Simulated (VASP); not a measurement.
# Sn (Pm-3m) in VASP: single point with LDA

Aim: the single point of Sn with LDA.

All numbers are computed with VASP 6.6.1; they aren't measurements. Logs are shortened: lines on timing, memory, paths and dates and some standing lists are left out, and cuts for length are marked.

### Step 1. The cell of the first run

The structure is cubic, space group Pm-3m (No. 221). Conventional cell: a = 4.412 Å, b = 4.412 Å, c = 4.412 Å, α = 90.00°, β = 90.00°, γ = 90.00°. Sn (site symmetry m-3m) has 6 Sn at 4.41 Å within 5.8 Å.

### Step 2. Single point, LDA

File INCAR:

```
PREC = Accurate
ENCUT = 500
EDIFF = 1E-6
ISMEAR = -1
SIGMA = 0.1
LREAL = False
LASPH = True
NELM = 120
ALGO = Normal
ISIF = 2
LWAVE = False
LCHARG = False
NBANDS = 13
GGA_COMPAT = False
```

File KPOINTS:

```
Automatic mesh
0
Gamma
  5 5 5
```

File POSCAR:

```
Sn
1.0
    4.4122130000      0.0000000000      0.0000000000
    0.0000000000      4.4122130000      0.0000000000
    0.0000000000      0.0000000000      4.4122130000
Sn
1
Direct
    0.0000000000      0.0000000000      0.0000000000
```

Potentials or basis: VASP PAW LDA potentials, release 64 (Sn_d).

Command:

```bash
$ cat potpaw_LDA.64/Sn_d/POTCAR > POTCAR
$ mpirun -np 1 vasp_std > vasp.out
```

OUTCAR:

```text
PREC = Accurate
   ENCUT = 500
   EDIFF = 1E-6
   ISMEAR = -1
   LREAL = False
   LASPH = True
   NELM = 120
   ISIF = 2

 ion  position               nearest neighbor table
   1  0.000  0.000  0.000-

  LATTYP: Found a simple cubic cell.
 ALAT       =     4.4122130000

  Lattice vectors:

 A1 = (   4.4122130000,   0.0000000000,   0.0000000000)
 A2 = (   0.0000000000,   4.4122130000,   0.0000000000)
 A3 = (   0.0000000000,   0.0000000000,   4.4122130000)

Analysis of symmetry for initial positions (statically):
=====================================================================
 Subroutine PRICEL returns:
 Original cell was already a primitive cell.

 Routine SETGRP: Setting up the symmetry group for a
 simple cubic supercell.

 Subroutine GETGRP returns: Found 48 space group operations
 (whereof 48 operations were pure point group operations)
 out of a pool of 48 trial point group operations.

The static configuration has the point symmetry O_h .

Analysis of symmetry for dynamics (positions and initial velocities):
=====================================================================
 Subroutine PRICEL returns:
 Original cell was already a primitive cell.

 Routine SETGRP: Setting up the symmetry group for a
 simple cubic supercell.

 Subroutine GETGRP returns: Found 48 space group operations
 (whereof 48 operations were pure point group operations)
 out of a pool of 48 trial point group operations.

The dynamic configuration has the point symmetry O_h .

 Subroutine INISYM returns: Found 48 space group operations
 (whereof 48 operations are pure point group operations),
 and found     1 'primitive' translations

----------------------------------------------------------------------------------------

                                     Primitive cell

  volume of cell :      85.8953

  direct lattice vectors                    reciprocal lattice vectors
     4.412213000  0.000000000  0.000000000     0.226643637  0.000000000  0.000000000
     0.000000000  4.412213000  0.000000000     0.000000000  0.226643637  0.000000000
     0.000000000  0.000000000  4.412213000     0.000000000  0.000000000  0.226643637

  length of vectors
     4.412213000  4.412213000  4.412213000     0.226643637  0.226643637  0.226643637

  position of ions in fractional coordinates (direct lattice)
     0.000000000  0.000000000  0.000000000

  ion indices of the primitive-cell ions
[... 64 lines left out ...]
   NFREE  =      0    steps in history (QN), initial steepest desc. (CG)
   ISIF   =      2    stress and relaxation
   ISYM   =      2    0-nonsym 1-usesym 2-fastsym
   POTIM  = 0.5000    time-step for ionic-motion
   TEBEG  =    0.0;   TEEND  =   0.0 temperature during run
   PSTRESS=    0.0 pullay stress
   NELECT =      14.0000    total number of electrons
   NUPDOWN=      -1.0000    fix difference up-down
   EMIN   =  10.00;   EMAX   =-10.00  energy-range for DOS
   EFERMI =   0.00;   METHOD = LEGACY
   ISMEAR =    -1;   SIGMA  =   0.10  broadening in eV -4-tet -1-fermi 0-gaus
   EFERMI_NEDOS =   21; number of points for ismear=-14 and -15
   IALGO  =     38    algorithm
   IMIX   =      4    mixing-type and parameters
     AMIX     =   0.40;   BMIX     =  1.00
     AMIX_MAG =   1.60;   BMIX_MAG =  1.00
  volume/ion in A,a.u.               =      85.90       579.65
  Fermi-wavevector in a.u.,A,eV,Ry     =   0.894254  1.689896 10.880453  0.799691
  Thomas-Fermi vector in A             =   2.016436
   LORBIT       =      0    0 simple, 1 ext, 2 COOP (PROOUT), +10 PAW based schemes
   GGA     = CA    functional components
   LHFCALC =     F    Hartree Fock is set to
   AEXX    =    0.0000 exact exchange contribution
   IVDW    =     0    specifies the selected vdW correction
   LEPSILON=     F    determine dielectric tensor
   LRPA    =     F    only Hartree local field effects (RPA)
 non-spin polarized calculation
  energy-cutoff  :      500.00
  volume of cell :       85.90
 maximum number of plane-waves:      2203
   NGX = 17   NGY = 17   NGZ = 17

 number of electron      13.9999990 magnetization

 Free energy of the ion-electron system (eV)
  ---------------------------------------------------
  ext. energy  EPLUGINS =         0.00000000
  ---------------------------------------------------
  free energy    TOTEN  =        -2.09087165 eV

  energy without entropy =       -2.03262611  energy(sigma->0) =       -2.06174888

 E-fermi :  -0.5589     XC(G=0):  -6.1008

 val. band max:       -0.7258502815   @ k =   0.4000   0.4000   0.2000
 cond. band min:      -0.4798384728   @ k =   0.4000   0.4000   0.4000
 fundamental gap:      0.2460118087
 Fermi energy:        -0.5589478884

 k-point     1 :       0.0000    0.0000    0.0000
  band No.  band energies     occupation
      1     -22.3039      2.00000
      2     -22.3039      2.00000
      3     -22.2979      2.00000
      4     -22.2979      2.00000
      5     -22.2979      2.00000
      6      -7.6001      2.00000
      7       1.1412      0.00000
      8       1.1412      0.00000
      9       1.1412      0.00000
     10       3.3235      0.00000
     11       5.2929      0.00000
     12       5.2929      0.00000
     13      10.9322      0.00000
[... 130 lines left out ...]
  band No.  band energies     occupation
      1     -22.3011      2.00000
      2     -22.3011      2.00000
      3     -22.3011      2.00000
      4     -22.2935      2.00000
      5     -22.2935      2.00000
      6      -6.5106      2.00000
      7      -0.4798      0.62387
      8      -0.4137      0.37934
      9      -0.4137      0.37934
     10       4.3199      0.00000
     11       4.7685      0.00000
     12       4.7685      0.00000
     13       7.0290      0.00000

------------------------ aborting loop because EDIFF is reached ----------------------------------------

  FORCE on cell =-STRESS in cart. coord.  units (eV):
  Direction    XX          YY          ZZ          XY          YZ          ZX
  --------------------------------------------------------------------------------------
  -------------------------------------------------------------------------------------
  Total       -2.3549240     -2.3549240     -2.3549240     -0.0000000     -0.0000000      0.0000000
  in kB      -43.9256376    -43.9256376    -43.9256376     -0.0000000     -0.0000000      0.0000000
  external PRESSURE =     -43.9256376 kB  Pullay stress =       0.0000000 kB

 VOLUME and BASIS-vectors are now :
 -----------------------------------------------------------------------------
  energy-cutoff  :      500.00
  volume of cell :       85.90
      direct lattice vectors                 reciprocal lattice vectors
     4.412213000  0.000000000  0.000000000     0.226643637  0.000000000  0.000000000
     0.000000000  4.412213000  0.000000000     0.000000000  0.226643637  0.000000000
     0.000000000  0.000000000  4.412213000     0.000000000  0.000000000  0.226643637

 POSITION                                       TOTAL-FORCE (eV/Angst)
 -----------------------------------------------------------------------------------
      0.00000      0.00000      0.00000         0.000000      0.000000      0.000000
 -----------------------------------------------------------------------------------
    total drift:                                0.000000     -0.000000      0.000000

  FREE ENERGIE OF THE ION-ELECTRON SYSTEM (eV)
  ---------------------------------------------------
  free  energy   TOTEN  =        -2.0908716537 eV

  energy  without entropy=       -2.0326261062  energy(sigma->0) =       -2.06174888
```

Wall time 3.4 s (1 thread of Intel Xeon Platinum 8559C (Emerald Rapids), shared host); peak memory 0.14 GiB.

Results:

| Property | Result |
| --- | --- |
| Free energy | -2.0909 eV |
| Pressure | -4.4 GPa |
| Band gap on the k mesh | zero (band 7 reaches 1.14 eV, above the bottom of band 8 at -0.89 eV) |

Caveat: spin-orbit coupling is left out, which moves the levels of the heavy elements.
